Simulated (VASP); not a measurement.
# NaI (Fm-3m) in VASP: notebook, part 2 of 2

VASP 6.6.1. The steps go on from the part before.

## Step 3: Single point, PBE

This run uses another cell than the first one, of 34.59 Å³/atom.

Contents of INCAR:

```
  ALGO = Normal
  EDIFF = 1E-6
  ENCUT = 500
  GGA = PE
  GGA_COMPAT = False
  ISIF = 2
  ISMEAR = 0
  LASPH = True
  LCHARG = False
  LREAL = False
  LWAVE = False
  NBANDS = 14
  NELM = 120
  PREC = Accurate
  SIGMA = 0.02
```

Contents of KPOINTS:

```
k-points
0
Gamma
  6 6 6
```

Contents of POSCAR:

```
NaI
1.0
    0.0000000000      3.2580909117      3.2580909117
    3.2580909117      0.0000000000      3.2580909117
    3.2580909117      3.2580909117      0.0000000000
Na I
1 1
Direct
    0.0000000000      0.0000000000      0.0000000000
    0.5000000000      0.5000000000      0.5000000000
```

Potentials or basis: VASP PAW PBE potentials, release 64 (Na_pv, I).

Run with:

```console
cat potpaw_PBE.64/Na_pv/POTCAR potpaw_PBE.64/I/POTCAR > POTCAR
mpirun -np 1 vasp_std > vasp.out
```

It took 14 s on 1 thread of Intel Xeon Platinum 8488C (Sapphire Rapids), shared host; peak memory 0.2 GiB.

It converged, with:

```
Free energy            : -5.3872 eV
Pressure               : 0.1 GPa
Band gap on the k mesh : 3.59 eV
```

Levels at points of the mesh, in eV from the valence-band top:
```tsv
k point	band 3	band 4	band 5	band 6	band 7	band 8	band 9	band 10	band 11	band 12
(0.00, 0.00, 0.00)	-22.46	-10.97	0.00	0.00	0.00	3.59	7.93	7.93	7.93	9.71
(0.50, 0.00, 0.00)	-22.46	-10.67	-2.11	-0.27	-0.27	5.09	7.43	7.43	8.58	10.26
(0.50, 0.50, 0.00)	-22.47	-10.60	-1.84	-0.72	-0.72	4.48	5.59	9.74	11.18	11.18
```

Caveat: spin-orbit coupling is left out, which moves the levels of the heavy elements.

## Step 4: Single point, PBE

This run uses another cell than the first one, of 34.59 Å³/atom.

Contents of INCAR:

```
SYSTEM = NaI
PREC = Accurate ; ENCUT = 500
EDIFF = 1E-6 ; ISMEAR = 0
SIGMA = 0.02 ; LREAL = .FALSE.
LASPH = .TRUE. ; NELM = 120
ALGO = Normal ; ISIF = 2
LWAVE = .FALSE. ; LCHARG = .FALSE.
GGA = PE ; NBANDS = 14
GGA_COMPAT = .FALSE.
```

Contents of KPOINTS:

```
Automatic mesh
0
G
  6 6 6
  0 0 0
```

POSCAR is that of step 3.

Potentials or basis: VASP PAW PBE potentials, release 64 (Na_pv, I).

Run with:

```console
cat potpaw_PBE.64/Na_pv/POTCAR potpaw_PBE.64/I/POTCAR > POTCAR
mpirun -np 1 vasp_std > vasp.out
```

OUTCAR:

```text
SYSTEM = NaI
   PREC = Accurate
   ENCUT = 500
   EDIFF = 1E-6
   ISMEAR = 0
   LREAL = .FALSE.
   LASPH = .TRUE.
   NELM = 120
   ISIF = 2
   GGA = PE

 ion  position               nearest neighbor table
   1  0.000  0.000  0.000-
   2  0.500  0.500  0.500-

  LATTYP: Found a face centered cubic cell.
 ALAT       =     6.5161818234

  Lattice vectors:

 A1 = (   0.0000000000,   3.2580909117,   3.2580909117)
 A2 = (   3.2580909117,   0.0000000000,   3.2580909117)
 A3 = (   3.2580909117,   3.2580909117,   0.0000000000)

Analysis of symmetry for initial positions (statically):
=====================================================================
 Subroutine PRICEL returns:
 Original cell was already a primitive cell.

 Routine SETGRP: Setting up the symmetry group for a
 face centered cubic supercell.

 Subroutine GETGRP returns: Found 48 space group operations
 (whereof 48 operations were pure point group operations)
 out of a pool of 48 trial point group operations.

The static configuration has the point symmetry O_h .

Analysis of symmetry for dynamics (positions and initial velocities):
[... 162 lines left out ...]
      3     -21.7951      2.00000
      4     -10.2980      2.00000
      5       0.6692      2.00000
      6       0.6692      2.00000
      7       0.6692      2.00000
      8       4.2572      0.00000
      9       8.5979      0.00000
     10       8.5979      0.00000
     11       8.5979      0.00000
     12      10.3835      0.00000
     13      10.3835      0.00000
     14      11.0889      0.00000
[... 241 lines left out ...]
      1     -21.7981      2.00000
      2     -21.7971      2.00000
      3     -21.7967      2.00000
      4      -9.9242      2.00000
      5      -0.9407      2.00000
      6      -0.3942      2.00000
      7      -0.1857      2.00000
      8       5.9889      0.00000
      9       7.1742      0.00000
     10       9.1687      0.00000
     11       9.2285      0.00000
     12      12.1603      0.00000
     13      13.0204      0.00000
     14      13.1814      0.00000

------------------------ aborting loop because EDIFF is reached ----------------------------------------

  FORCE on cell =-STRESS in cart. coord.  units (eV):
  Direction    XX          YY          ZZ          XY          YZ          ZX
  --------------------------------------------------------------------------------------
  -------------------------------------------------------------------------------------
  Total        0.0462136      0.0462136      0.0462136     -0.0000000      0.0000000      0.0000000
  in kB        1.0704351      1.0704351      1.0704351     -0.0000000      0.0000000      0.0000000
  external PRESSURE =       1.0704351 kB  Pullay stress =       0.0000000 kB

 VOLUME and BASIS-vectors are now :
 -----------------------------------------------------------------------------
  energy-cutoff  :      500.00
  volume of cell :       69.17
      direct lattice vectors                 reciprocal lattice vectors
     0.000000000  3.258090912  3.258090912    -0.153464103  0.153464103  0.153464103
     3.258090912  0.000000000  3.258090912     0.153464103 -0.153464103  0.153464103
     3.258090912  3.258090912  0.000000000     0.153464103  0.153464103 -0.153464103

 POSITION                                       TOTAL-FORCE (eV/Angst)
 -----------------------------------------------------------------------------------
      0.00000      0.00000      0.00000         0.000000      0.000000      0.000000
      3.25809      3.25809      3.25809        -0.000000     -0.000000     -0.000000
 -----------------------------------------------------------------------------------
    total drift:                                0.000000      0.000000      0.000000

  FREE ENERGIE OF THE ION-ELECTRON SYSTEM (eV)
  ---------------------------------------------------
  free  energy   TOTEN  =        -5.3872177941 eV

  energy  without entropy=       -5.3872177941  energy(sigma->0) =       -5.38721779
```

OSZICAR:

```text
N       E                     dE             d eps       ncg     rms          rms(c)
DAV:   1     0.849743666990E+02    0.84974E+02   -0.65033E+03   448   0.887E+02
DAV:   2     0.132737442738E+01   -0.83647E+02   -0.78137E+02   460   0.215E+02
DAV:   3    -0.529189599464E+01   -0.66193E+01   -0.65771E+01   586   0.618E+01
DAV:   4    -0.545301133420E+01   -0.16112E+00   -0.16108E+00   530   0.985E+00
DAV:   5    -0.545783220393E+01   -0.48209E-02   -0.48208E-02   600   0.173E+00    0.161E+00
DAV:   6    -0.539415902829E+01    0.63673E-01   -0.73983E-02   532   0.157E+00    0.108E+00
DAV:   7    -0.538507603279E+01    0.90830E-02   -0.67464E-02   574   0.132E+00    0.612E-01
DAV:   8    -0.538724321510E+01   -0.21672E-02   -0.55340E-03   508   0.582E-01    0.176E-01
DAV:   9    -0.538720283701E+01    0.40378E-04   -0.20287E-04   544   0.123E-01    0.428E-02
DAV:  10    -0.538721689271E+01   -0.14056E-04   -0.38581E-05   538   0.609E-02    0.109E-02
DAV:  11    -0.538721779414E+01   -0.90143E-06   -0.42425E-06   568   0.196E-02
   1 F= -.53872178E+01 E0= -.53872178E+01  d E =-.179018E-23
```

stdout:

```text
POSCAR found type information on POSCAR NaI
 POSCAR found :  2 types and       2 ions
 scaLAPACK will be used
 LDA part: xc-table for (Slater+PW92), standard interpolation
 POSCAR, INCAR and KPOINTS ok, starting setup
 FFT: planning ... GRIDC
 FFT: planning ... GRID_SOFT
 FFT: planning ... GRID
 WAVECAR not read
 entering main loop
```

Run time: 13 s. Hardware: 1 thread of Intel Xeon Platinum 8488C (Sapphire Rapids), shared host; peak memory 0.2 GiB.

What came out:

- Free energy: -5.3872 eV
- Pressure: 0.1 GPa
- Band gap on the k mesh: 3.59 eV

Caveat: spin-orbit coupling is left out, which moves the levels of the heavy elements.
